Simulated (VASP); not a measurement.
# LaHo (Pm-3m) in VASP: single point with PBE

Aim: the single point of LaHo with PBE.

All numbers are computed with VASP 6.6.1; they aren't measurements. Logs are shortened: lines on timing, memory, paths and dates and some standing lists are left out, and cuts for length are marked.

## (1) The cell of the first run

It takes space group Pm-3m (No. 221, cubic). Conventional cell: a = 4.406 Å, b = 4.406 Å, c = 4.406 Å, α = 90.00°, β = 90.00°, γ = 90.00°. Ho (site symmetry m-3m) has 8 La at 3.82 Å and 6 Ho at 4.41 Å within 5.0 Å. La (site symmetry m-3m) has 8 Ho at 3.82 Å and 6 La at 4.41 Å within 5.0 Å.

## (2) Single point, PBE

File INCAR:

```
SYSTEM = LaHo
PREC = Accurate ; ENCUT = 600
EDIFF = 1E-6 ; ISMEAR = -1
SIGMA = 0.05 ; LREAL = .FALSE.
LASPH = .TRUE. ; NELM = 200
ALGO = Normal ; ISIF = 2
LWAVE = .FALSE. ; LCHARG = .FALSE.
GGA = PE ; NBANDS = 23
GGA_COMPAT = .FALSE. ; LMAXMIX = 6
```

File KPOINTS:

```
Automatic mesh
0
G
  5 5 5
  0 0 0
```

File POSCAR:

```
LaHo
1.0
    4.4055910000      0.0000000000      0.0000000000
    0.0000000000      4.4055910000      0.0000000000
    0.0000000000      0.0000000000      4.4055910000
Ho La
1 1
Direct
    0.0000000000      0.0000000000      0.0000000000
    0.5000000000      0.5000000000      0.5000000000
```

Potentials or basis: VASP PAW PBE potentials, release 64 (Ho, La).

Command:

```sh
$ cat potpaw_PBE.64/Ho/POTCAR potpaw_PBE.64/La/POTCAR > POTCAR
$ mpirun -np 1 vasp_std > vasp.out
```

OUTCAR:

```text
SYSTEM = LaHo
   PREC = Accurate
   ENCUT = 600
   EDIFF = 1E-6
   ISMEAR = -1
   LREAL = .FALSE.
   LASPH = .TRUE.
   NELM = 200
   ISIF = 2
   GGA = PE

 ion  position               nearest neighbor table
   1  0.000  0.000  0.000-
   2  0.500  0.500  0.500-

  LATTYP: Found a simple cubic cell.
 ALAT       =     4.4055910000

  Lattice vectors:

 A1 = (   4.4055910000,   0.0000000000,   0.0000000000)
 A2 = (   0.0000000000,   4.4055910000,   0.0000000000)
 A3 = (   0.0000000000,   0.0000000000,   4.4055910000)

Analysis of symmetry for initial positions (statically):
=====================================================================
 Subroutine PRICEL returns:
 Original cell was already a primitive cell.

 Routine SETGRP: Setting up the symmetry group for a
 simple cubic supercell.

 Subroutine GETGRP returns: Found 48 space group operations
 (whereof 48 operations were pure point group operations)
 out of a pool of 48 trial point group operations.

The static configuration has the point symmetry O_h .

Analysis of symmetry for dynamics (positions and initial velocities):
=====================================================================
 Subroutine PRICEL returns:
 Original cell was already a primitive cell.

 Routine SETGRP: Setting up the symmetry group for a
 simple cubic supercell.

 Subroutine GETGRP returns: Found 48 space group operations
 (whereof 48 operations were pure point group operations)
 out of a pool of 48 trial point group operations.

The dynamic configuration has the point symmetry O_h .

 Subroutine INISYM returns: Found 48 space group operations
 (whereof 48 operations are pure point group operations),
 and found     1 'primitive' translations

----------------------------------------------------------------------------------------

                                     Primitive cell

  volume of cell :      85.5091

  direct lattice vectors                    reciprocal lattice vectors
     4.405591000  0.000000000  0.000000000     0.226984302  0.000000000  0.000000000
     0.000000000  4.405591000  0.000000000     0.000000000  0.226984302  0.000000000
     0.000000000  0.000000000  4.405591000     0.000000000  0.000000000  0.226984302

  length of vectors
[... 60 lines left out ...]
   ICHARG =      2    charge: 1-file 2-atom 10-const
   ISPIN  =      1    spin polarized calculation?
   LNONCOLLINEAR =      F non collinear calculations
   LSORBIT =      F    spin-orbit coupling
   LASPH  =      T    aspherical Exc in radial PAW
   ENCUT  =  600.0 eV  44.10 Ry    6.64 a.u.   8.80  8.80  8.80*2*pi/ulx,y,z
   NELM   =    200;   NELMIN=  2; NELMDL= -5     # of ELM steps
   EDIFF  = 0.1E-05   stopping-criterion for ELM
   LREAL  =      F    real-space projection
   EDIFFG = 0.1E-04   stopping-criterion for IOM
   NSW    =      0    number of steps for IOM
   IBRION =     -1    ionic relax: 0-MD 1-quasi-New 2-CG
   NFREE  =      0    steps in history (QN), initial steepest desc. (CG)
   ISIF   =      2    stress and relaxation
   ISYM   =      2    0-nonsym 1-usesym 2-fastsym
   POTIM  = 0.5000    time-step for ionic-motion
   TEBEG  =    0.0;   TEEND  =   0.0 temperature during run
   PSTRESS=    0.0 pullay stress
   NELECT =      32.0000    total number of electrons
   NUPDOWN=      -1.0000    fix difference up-down
   EMIN   =  10.00;   EMAX   =-10.00  energy-range for DOS
   EFERMI =   0.00;   METHOD = LEGACY
   ISMEAR =    -1;   SIGMA  =   0.05  broadening in eV -4-tet -1-fermi 0-gaus
   EFERMI_NEDOS =   21; number of points for ismear=-14 and -15
   IALGO  =     38    algorithm
   IMIX   =      4    mixing-type and parameters
     AMIX     =   0.40;   BMIX     =  1.00
     AMIX_MAG =   1.60;   BMIX_MAG =  1.00
  volume/ion in A,a.u.               =      42.75       288.52
  Fermi-wavevector in a.u.,A,eV,Ry     =   1.179743  2.229391 18.936493  1.391793
  Thomas-Fermi vector in A             =   2.316048
   LORBIT       =      0    0 simple, 1 ext, 2 COOP (PROOUT), +10 PAW based schemes
   GGA     = PE    functional components
   LHFCALC =     F    Hartree Fock is set to
   AEXX    =    0.0000 exact exchange contribution
   IVDW    =     0    specifies the selected vdW correction
   LEPSILON=     F    determine dielectric tensor
   LRPA    =     F    only Hartree local field effects (RPA)
 non-spin polarized calculation
  energy-cutoff  :      600.00
  volume of cell :       85.51
 maximum number of plane-waves:      2897
 NGX is ok and might be reduce to    36

 number of electron      32.0000019 magnetization

 Free energy of the ion-electron system (eV)
  ---------------------------------------------------
  ext. energy  EPLUGINS =         0.00000000
  ---------------------------------------------------
  free energy    TOTEN  =        -8.75002109 eV

  energy without entropy =       -8.41020326  energy(sigma->0) =       -8.58011218

 E-fermi :   3.9427     XC(G=0):  -8.8825

 val. band max:        3.9210045681   @ k =   0.2000   0.2000   0.0000
 cond. band min:       3.9851074713   @ k =   0.4000   0.2000   0.2000
 fundamental gap:      0.0641029032
 Fermi energy:         3.9427467359

 k-point     1 :       0.0000    0.0000    0.0000
  band No.  band energies     occupation
      1     -42.8121      2.00000
      2     -29.2799      2.00000
      3     -18.1481      2.00000
      4     -18.1481      2.00000
      5     -18.1481      2.00000
      6     -12.8630      2.00000
[... 249 lines left out ...]
     22       5.2094      0.00000
     23       5.4630      0.00000

------------------------ aborting loop because EDIFF is reached ----------------------------------------

  FORCE on cell =-STRESS in cart. coord.  units (eV):
  Direction    XX          YY          ZZ          XY          YZ          ZX
  --------------------------------------------------------------------------------------
  -------------------------------------------------------------------------------------
  Total       -1.5378824     -1.5378824     -1.5378824      0.0000000      0.0000000     -0.0000000
  in kB      -28.8151694    -28.8151694    -28.8151694      0.0000000      0.0000000     -0.0000000
  external PRESSURE =     -28.8151694 kB  Pullay stress =       0.0000000 kB

 VOLUME and BASIS-vectors are now :
 -----------------------------------------------------------------------------
  energy-cutoff  :      600.00
  volume of cell :       85.51
      direct lattice vectors                 reciprocal lattice vectors
     4.405591000  0.000000000  0.000000000     0.226984302  0.000000000  0.000000000
     0.000000000  4.405591000  0.000000000     0.000000000  0.226984302  0.000000000
     0.000000000  0.000000000  4.405591000     0.000000000  0.000000000  0.226984302

 POSITION                                       TOTAL-FORCE (eV/Angst)
 -----------------------------------------------------------------------------------
      0.00000      0.00000      0.00000         0.000000      0.000000      0.000000
      2.20280      2.20280      2.20280         0.000000      0.000000      0.000000
 -----------------------------------------------------------------------------------
    total drift:                                0.000000      0.000000      0.000000

  FREE ENERGIE OF THE ION-ELECTRON SYSTEM (eV)
  ---------------------------------------------------
  free  energy   TOTEN  =        -8.7500210946 eV

  energy  without entropy=       -8.4102032607  energy(sigma->0) =       -8.58011218
```

Run time: 3.2 min. Hardware: 1 thread of Intel Xeon (Emerald Rapids), shared host; peak memory 0.23 GiB.

What came out:

| Quantity | Value |
| --- | --- |
| Free energy | -8.7500 eV |
| Pressure | -2.9 GPa |
| Band gap on the k mesh | zero (bands 16 and 17 overlap by 0.03 eV) |

Caveat: spin-orbit coupling is left out, which moves the levels of the heavy elements; semilocal functionals describe open f shells poorly, which spoils levels, moments and volumes. Spin polarisation is off, so any magnetic state and its effect on volume and gap are missing.

The gap in the log of VASP goes by the Fermi energy; the results here count the filled bands.